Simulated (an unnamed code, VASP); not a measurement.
Two plane-wave programs on Nb2WSe5

INCAR

```
ALGO = Normal ; EDIFF = 1E-7
EDIFFG = -0.01 ; ENCUT = 600
GGA = PE ; IBRION = 2
ISIF = 3 ; ISMEAR = 0
LASPH = T ; LCHARG = F
LREAL = F ; LWAVE = F
NELM = 80 ; NSW = 100
PREC = Accurate ; SIGMA = 0.1
```

File KPOINTS:

```
k-points
0
Gamma
  12 12 2
```

The input POSCAR:

```
Nb2WSe5
1.0
    3.3985191864      0.0000000000      0.0000000000
   -1.6992595932      2.9432039507      0.0000000000
    0.0000000000      0.0000000000     17.4754330792
Nb W Se
2 1 5
Direct
    0.3333333333      0.6666666667      0.6004095691
    0.3333333333      0.6666666667      0.3995904309
    0.0000000000      0.0000000000      0.0000000000
    0.3333333333      0.6666666667      0.9057821216
    0.3333333333      0.6666666667      0.0942178784
    0.0000000000      0.0000000000      0.5000000000
    0.0000000000      0.0000000000      0.6972591194
    0.0000000000      0.0000000000      0.3027408806
```

Input for the unnamed code:

```yaml
crystal:
  lattice:
    - [3.3985191864, 0.0, 0.0]
    - [-1.6992595932, 2.9432039507, 0.0]
    - [0.0, 0.0, 17.4754330792]
  atoms:
    - { symbol: Nb, position: [0.3333333333, 0.6666666667, 0.6004095691] }
    - { symbol: Nb, position: [0.3333333333, 0.6666666667, 0.3995904309] }
    - { symbol: W, position: [0.0, 0.0, 0.0] }
    - { symbol: Se, position: [0.3333333333, 0.6666666667, 0.9057821216] }
    - { symbol: Se, position: [0.3333333333, 0.6666666667, 0.0942178784] }
    - { symbol: Se, position: [0.0, 0.0, 0.5] }
    - { symbol: Se, position: [0.0, 0.0, 0.6972591194] }
    - { symbol: Se, position: [0.0, 0.0, 0.3027408806] }
basis:
  ecutwfc: 420
kpoints:
  mp_grid: { grid: [12, 12, 2] }
hamiltonian:
  xc: pbe
scf:
  occupations: { method: gaussian, width: 0.1 }
output:
  forces: true
  stress: true
  eigenvalues: true
relax:
  adjacent_minimum: "off"
  f_tol: 0.01
  max_steps: 80
  cell: { stress_tol: 0.05 }
```

Alike in both runs: task relaxation of cell and atoms; functional PBE; k mesh 12 × 12 × 2; occupations gaussian, width 0.1 eV; no spin polarisation.

```csv
,VASP,unnamed code
version,VASP 6.6.1,unnamed code
potentials or method,"VASP PAW PBE potentials, release 64 (Nb_sv, W_sv, Se)","scalar-relativistic, plane waves, PAW"
plane-wave cutoff (eV),600,420
valence electrons in the cell,70,120
```

```tsv
	VASP	unnamed code	unnamed code less VASP
gap on the k mesh at the Fermi level, each at its own relaxed structure (eV)	none	none	-
relaxed volume (Å³/atom)	22.72	22.82	+0.100
relaxed length of the cell vector where the two differ most in proportion (Å)	18.253	18.328	+0.0750
```

A gap of «none» marks a metal or a gap that the smearing closes. VASP's potentials hold 70 valence electrons a cell and the unnamed code's 120, so a difference there can come from the potentials and not from the codes.

Neither program's run includes spin-orbit coupling.

How long it took:

- unnamed code: 137 s of wall time on 1 thread of an AMD EPYC 9R45 (Zen 5), started by `dft run input.yaml --threads 1 --pin off --max-ram 2560MiB --backend cpu --events-out ev --progress --plain --runs-dir out`.

Each run was timed once on a host shared with other jobs, which can slow it. The unnamed code's time covers its whole relaxation, of 9 steps. The unnamed code was a development build. These times show the scale of the cost.
